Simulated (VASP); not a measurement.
The system is MgSe.

```
CELL_PARAMETERS angstrom
0.00000 2.72550 2.72550
2.72550 0.00000 2.72550
2.72550 2.72550 0.00000
ATOMIC_POSITIONS crystal
Se 0.50000 0.50000 0.50000
Mg 0.00000 0.00000 0.00000
```

Base run:

| Property | Result |
| --- | --- |
| Program | VASP 6.6.1 |
| Functional | PBE |
| Potentials or basis | VASP PAW PBE potentials, release 64 (Se, Mg) |
| Cutoff | 600 eV |
| k mesh | 6 × 6 × 6 |
| Occupations | fermi-dirac, width 0.05 eV |
| Spin | no spin polarisation |

Its results: band gap on the k mesh 1.80 eV, indirect (least direct gap 2.60 eV); pressure 1.9 GPa.

Question: The run is repeated on the same cell with these changes: k mesh from 6 × 6 × 6 to 3 × 3 × 3; occupations from fermi-dirac, width 0.05 eV to fermi-dirac, width 0.02 eV. What comes out?

Answer: Band gap on the k mesh 2.55 eV, direct; pressure 3.6 GPa.

Caveats: some runs use coarse meshes.

A k mesh can miss the band edges.

Of two timed runs behind this (PBE single point; inputs of 2 atoms), the shorter took 6.3 s of wall time and the longer 8.9 s, on one MPI rank of Intel Xeon 8259CL or Intel Xeon Platinum 8488C (Sapphire Rapids). The hosts were shared with other jobs, which can slow a run.
